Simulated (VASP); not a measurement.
# NaScSe2 (P4/mmm) in VASP: single point with PBE

Aim: the single point of NaScSe2 with PBE.

Everything below comes from runs of VASP 6.6.1. Logs are shortened: lines on timing, memory, paths and dates and some standing lists are left out, and cuts for length are marked.

## Step 1: The cell of the first run

The structure is tetragonal, space group P4/mmm (No. 123). Conventional cell: a = 4.005 Å, b = 4.005 Å, c = 5.428 Å, α = 90.00°, β = 90.00°, γ = 90.00°. Within 3.6 Å of Na (site symmetry 4/mmm) lie 6 Se at 2.71 to 2.83 Å. Within 3.6 Å of Se (site symmetry 4/mmm) lie 2 Na at 2.71 Å and 4 Sc at 2.83 Å. Within 3.6 Å of Se (site symmetry 4/mmm) lie 2 Sc at 2.71 Å and 4 Na at 2.83 Å. Within 3.6 Å of Sc (site symmetry 4/mmm) lie 6 Se at 2.71 to 2.83 Å.

## Step 2: Single point, PBE

The input, INCAR:

```
PREC = Accurate
ENCUT = 500
EDIFF = 1E-6
ISMEAR = -1
SIGMA = 0.02
LREAL = F
LASPH = T
NELM = 120
ALGO = Normal
ISIF = 2
LWAVE = F
LCHARG = F
GGA = PE
NBANDS = 23
GGA_COMPAT = F
```

The input, KPOINTS:

```
regular mesh
0
Gamma
  6 6 4
```

The input, POSCAR:

```
NaScSe2
1.0
    4.0046071653      0.0000000000      0.0000000000
    0.0000000000      4.0046071653      0.0000000000
    0.0000000000      0.0000000000      5.4275684665
Na Se Sc
1 2 1
Direct
    0.0000000000      0.0000000000      0.0000000000
    0.0000000000      0.0000000000      0.5000000000
    0.5000000000      0.5000000000      0.0000000000
    0.5000000000      0.5000000000      0.5000000000
```

Potentials or basis: VASP PAW PBE potentials, release 64 (Na_pv, Se, Sc_sv).

Command:

```
$ cat potpaw_PBE.64/Na_pv/POTCAR potpaw_PBE.64/Se/POTCAR potpaw_PBE.64/Sc_sv/POTCAR > POTCAR
$ mpirun -np 1 vasp_std > vasp.out
```

OUTCAR:

```text
PREC = Accurate
   ENCUT = 500
   EDIFF = 1E-6
   ISMEAR = -1
   LREAL = F
   LASPH = T
   NELM = 120
   ISIF = 2
   GGA = PE

 ion  position               nearest neighbor table
   1  0.000  0.000  0.000-   2 2.71   2 2.71
   2  0.000  0.000  0.500-   1 2.71   1 2.71   4 2.83   4 2.83   4 2.83   4 2.83
   3  0.500  0.500  0.000-   4 2.71   4 2.71
   4  0.500  0.500  0.500-   3 2.71   3 2.71   2 2.83   2 2.83   2 2.83   2 2.83

  LATTYP: Found a simple tetragonal cell.
 ALAT       =     4.0046071653
 C/A-ratio  =     1.3553310581

  Lattice vectors:

 A1 = (   4.0046071653,   0.0000000000,   0.0000000000)
 A2 = (   0.0000000000,   4.0046071653,   0.0000000000)
 A3 = (   0.0000000000,   0.0000000000,   5.4275684665)

Analysis of symmetry for initial positions (statically):
=====================================================================
 Subroutine PRICEL returns:
 Original cell was already a primitive cell.

 Routine SETGRP: Setting up the symmetry group for a
 simple tetragonal supercell.

 Subroutine GETGRP returns: Found 16 space group operations
 (whereof 16 operations were pure point group operations)
 out of a pool of 16 trial point group operations.

The static configuration has the point symmetry D_4h.

Analysis of symmetry for dynamics (positions and initial velocities):
=====================================================================
 Subroutine PRICEL returns:
 Original cell was already a primitive cell.

 Routine SETGRP: Setting up the symmetry group for a
 simple tetragonal supercell.

 Subroutine GETGRP returns: Found 16 space group operations
 (whereof 16 operations were pure point group operations)
 out of a pool of 16 trial point group operations.

The dynamic configuration has the point symmetry D_4h.

 Subroutine INISYM returns: Found 16 space group operations
 (whereof 16 operations are pure point group operations),
 and found     1 'primitive' translations

----------------------------------------------------------------------------------------

                                     Primitive cell

  volume of cell :      87.0413

  direct lattice vectors                    reciprocal lattice vectors
     4.004607165  0.000000000  0.000000000     0.249712383  0.000000000  0.000000000
     0.000000000  4.004607165  0.000000000     0.000000000  0.249712383  0.000000000
     0.000000000  0.000000000  5.427568467     0.000000000  0.000000000  0.184244567

  length of vectors
     4.004607165  4.004607165  5.427568467     0.249712383  0.249712383  0.184244567

  position of ions in fractional coordinates (direct lattice)
     0.000000000  0.000000000  0.000000000
     0.000000000  0.000000000  0.500000000
     0.500000000  0.500000000  0.000000000
     0.500000000  0.500000000  0.500000000

  ion indices of the primitive-cell ions
   primitive index   ion index
                 1           1
                 2           2
                 3           3
                 4           4

----------------------------------------------------------------------------------------

 KPOINTS: regular mesh

Automatic generation of k-mesh.
 Grid dimensions read from file:
 generate k-points for:    6    6    4

 Generating k-lattice:

  Cartesian coordinates                     Fractional coordinates (reciprocal lattice)
     0.041618731  0.000000000  0.000000000     0.166666667  0.000000000  0.000000000
     0.000000000  0.041618731  0.000000000     0.000000000  0.166666667  0.000000000
     0.000000000  0.000000000  0.046061142     0.000000000  0.000000000  0.250000000

  Length of vectors
     0.041618731  0.041618731  0.046061142

  Shift w.r.t. Gamma in fractional coordinates (k-lattice)
     0.000000000  0.000000000  0.000000000

 Subroutine IBZKPT returns following result:
 ===========================================

 Found     30 irreducible k-points:

 Following reciprocal coordinates:
            Coordinates               Weight
  0.000000  0.000000  0.000000      1.000000
  0.166667  0.000000  0.000000      4.000000
  0.333333  0.000000  0.000000      4.000000
  0.500000  0.000000  0.000000      2.000000
  0.166667  0.166667  0.000000      4.000000
  0.333333  0.166667  0.000000      8.000000
[... 16 lines left out ...]
  0.333333  0.000000  0.500000      4.000000
  0.500000  0.000000  0.500000      2.000000
 [... further k-points ...]
   k-points           NKPTS =     30   k-points in BZ     NKDIM =     30   number of bands    NBANDS=     23
   number of dos      NEDOS =    301   number of ions     NIONS =      4
   total plane-waves  NPLWV =  36000
   dimension x,y,z NGX =    30 NGY =   30 NGZ =   40
   dimension x,y,z NGXF=    60 NGYF=   60 NGZF=   80
   ions per type =               1   2   1
   NGX,Y,Z   is equivalent  to a cutoff of  12.45, 12.45, 12.25 a.u.
   NGXF,Y,Z  is equivalent  to a cutoff of  24.91, 24.91, 24.50 a.u.
 SYSTEM =  unknown system
   PREC   = accura    normal or accurate (medium, high low for compatibility)
   ISTART =      0    job   : 0-new  1-cont  2-samecut
   ICHARG =      2    charge: 1-file 2-atom 10-const
   ISPIN  =      1    spin polarized calculation?
   LNONCOLLINEAR =      F non collinear calculations
   LSORBIT =      F    spin-orbit coupling
   LASPH  =      T    aspherical Exc in radial PAW
   ENCUT  =  500.0 eV  36.75 Ry    6.06 a.u.   7.30  7.30  9.90*2*pi/ulx,y,z
   NELM   =    120;   NELMIN=  2; NELMDL= -5     # of ELM steps
   EDIFF  = 0.1E-05   stopping-criterion for ELM
   LREAL  =      F    real-space projection
   EDIFFG = 0.1E-04   stopping-criterion for IOM
   NSW    =      0    number of steps for IOM
   IBRION =     -1    ionic relax: 0-MD 1-quasi-New 2-CG
   NFREE  =      0    steps in history (QN), initial steepest desc. (CG)
   ISIF   =      2    stress and relaxation
   ISYM   =      2    0-nonsym 1-usesym 2-fastsym
   POTIM  = 0.5000    time-step for ionic-motion
   TEBEG  =    0.0;   TEEND  =   0.0 temperature during run
   PSTRESS=    0.0 pullay stress
   NELECT =      30.0000    total number of electrons
   NUPDOWN=      -1.0000    fix difference up-down
   EMIN   =  10.00;   EMAX   =-10.00  energy-range for DOS
   EFERMI =   0.00;   METHOD = LEGACY
   ISMEAR =    -1;   SIGMA  =   0.02  broadening in eV -4-tet -1-fermi 0-gaus
   EFERMI_NEDOS =   21; number of points for ismear=-14 and -15
   IALGO  =     38    algorithm
   IMIX   =      4    mixing-type and parameters
     AMIX     =   0.40;   BMIX     =  1.00
     AMIX_MAG =   1.60;   BMIX_MAG =  1.00
  volume/ion in A,a.u.               =      21.76       146.85
  Fermi-wavevector in a.u.,A,eV,Ry     =   1.147819  2.169064 17.925529  1.317489
  Thomas-Fermi vector in A             =   2.284497
   LORBIT       =      0    0 simple, 1 ext, 2 COOP (PROOUT), +10 PAW based schemes
   GGA     = PE    functional components
   LHFCALC =     F    Hartree Fock is set to
   AEXX    =    0.0000 exact exchange contribution
   IVDW    =     0    specifies the selected vdW correction
   LEPSILON=     F    determine dielectric tensor
   LRPA    =     F    only Hartree local field effects (RPA)
 non-spin polarized calculation
  energy-cutoff  :      500.00
  volume of cell :       87.04
 maximum number of plane-waves:      2232
 NGX is ok and might be reduce to    30

 number of electron      29.9999983 magnetization

 Free energy of the ion-electron system (eV)
  ---------------------------------------------------
  ext. energy  EPLUGINS =         0.00000000
  ---------------------------------------------------
  free energy    TOTEN  =       -20.04589015 eV

  energy without entropy =      -20.04501347  energy(sigma->0) =      -20.04545181

 E-fermi :   3.1465     XC(G=0):  -9.5323

 val. band max:        3.1246604436   @ k =   0.0000   0.0000   0.0000
 cond. band min:       3.1536437578   @ k =   0.0000   0.0000   0.2500
 fundamental gap:      0.0289833142
 Fermi energy:         3.1465336995

 k-point     1 :       0.0000    0.0000    0.0000
  band No.  band energies     occupation
      1     -47.1963      2.00000
      2     -25.8207      2.00000
      3     -25.8207      2.00000
      4     -25.6865      2.00000
      5     -19.2836      2.00000
      6     -19.2381      2.00000
[... 15 lines left out ...]
     22       7.9670      0.00000
     23       9.4431      0.00000

 k-point     2 :       0.1667    0.0000    0.0000
  band No.  band energies     occupation
      1     -47.1960      2.00000
      2     -25.8282      2.00000
      3     -25.8196      2.00000
      4     -25.6859      2.00000
      5     -19.2833      2.00000
      6     -19.2426      2.00000
[... 15 lines left out ...]
     22       8.5561      0.00000
     23      10.0325      0.00000

 k-point     3 :       0.3333    0.0000    0.0000
  band No.  band energies     occupation
      1     -47.1954      2.00000
      2     -25.8433      2.00000
      3     -25.8174      2.00000
      4     -25.6848      2.00000
      5     -19.2827      2.00000
      6     -19.2514      2.00000
[... 15 lines left out ...]
     22       9.4209      0.00000
     23      10.6291      0.00000

 k-point     4 :       0.5000    0.0000    0.0000
  band No.  band energies     occupation
      1     -47.1950      2.00000
      2     -25.8508      2.00000
      3     -25.8163      2.00000
      4     -25.6842      2.00000
      5     -19.2824      2.00000
      6     -19.2558      2.00000
[... 15 lines left out ...]
     22       9.9820      0.00000
     23      10.3322      0.00000

 k-point     5 :       0.1667    0.1667    0.0000
  band No.  band energies     occupation
      1     -47.1957      2.00000
      2     -25.8275      2.00000
      3     -25.8265      2.00000
      4     -25.6854      2.00000
      5     -19.2830      2.00000
      6     -19.2424      2.00000
[... 434 lines left out ...]
 k-point    22 :       0.1667    0.0000    0.5000
  band No.  band energies     occupation
      1     -47.1960      2.00000
      2     -25.8281      2.00000
      3     -25.8195      2.00000
      4     -25.6881      2.00000
      5     -19.2876      2.00000
      6     -19.2424      2.00000
[... 15 lines left out ...]
     22       9.8922      0.00000
     23      10.5223      0.00000

 k-point    23 :       0.3333    0.0000    0.5000
  band No.  band energies     occupation
      1     -47.1954      2.00000
      2     -25.8432      2.00000
      3     -25.8173      2.00000
      4     -25.6870      2.00000
      5     -19.2866      2.00000
      6     -19.2511      2.00000
[... 15 lines left out ...]
     22       8.5053      0.00000
     23      11.1158      0.00000

 k-point    24 :       0.5000    0.0000    0.5000
  band No.  band energies     occupation
      1     -47.1951      2.00000
      2     -25.8507      2.00000
      3     -25.8162      2.00000
      4     -25.6865      2.00000
      5     -19.2862      2.00000
      6     -19.2554      2.00000
[... 15 lines left out ...]
     22       7.9951      0.00000
     23      10.1655      0.00000

 [... further k-points ...]

------------------------ aborting loop because EDIFF is reached ----------------------------------------

  FORCE on cell =-STRESS in cart. coord.  units (eV):
  Direction    XX          YY          ZZ          XY          YZ          ZX
  --------------------------------------------------------------------------------------
  -------------------------------------------------------------------------------------
  Total        0.4906562      0.4906562      0.8481599      0.0000000     -0.0000000     -0.0000000
  in kB        9.0315597      9.0315597     15.6121664      0.0000000     -0.0000000     -0.0000000
  external PRESSURE =      11.2250953 kB  Pullay stress =       0.0000000 kB

 VOLUME and BASIS-vectors are now :
 -----------------------------------------------------------------------------
  energy-cutoff  :      500.00
  volume of cell :       87.04
      direct lattice vectors                 reciprocal lattice vectors
     4.004607165  0.000000000  0.000000000     0.249712383  0.000000000  0.000000000
     0.000000000  4.004607165  0.000000000     0.000000000  0.249712383  0.000000000
     0.000000000  0.000000000  5.427568467     0.000000000  0.000000000  0.184244567

 POSITION                                       TOTAL-FORCE (eV/Angst)
 -----------------------------------------------------------------------------------
      0.00000      0.00000      0.00000         0.000000      0.000000      0.000000
      0.00000      0.00000      2.71378         0.000000      0.000000      0.000000
      2.00230      2.00230      0.00000         0.000000      0.000000      0.000000
      2.00230      2.00230      2.71378         0.000000      0.000000      0.000000
 -----------------------------------------------------------------------------------
    total drift:                                0.000000      0.000000      0.000000

  FREE ENERGIE OF THE ION-ELECTRON SYSTEM (eV)
  ---------------------------------------------------
  free  energy   TOTEN  =       -20.0458901548 eV

  energy  without entropy=      -20.0450134660  energy(sigma->0) =      -20.04545181
```

Wall time 37 s (1 thread of Intel Xeon 8481C, shared host); peak memory 0.21 GiB.

Results:

* Free energy: -20.0459 eV
* Pressure: 1.1 GPa
* Band gap on the k mesh: zero (bands 15 and 16 overlap by 0.03 eV)

Caveat: semilocal functionals underestimate gaps, and a narrow one can read as zero.

The gap in the log of VASP goes by the Fermi energy; the results here count the filled bands.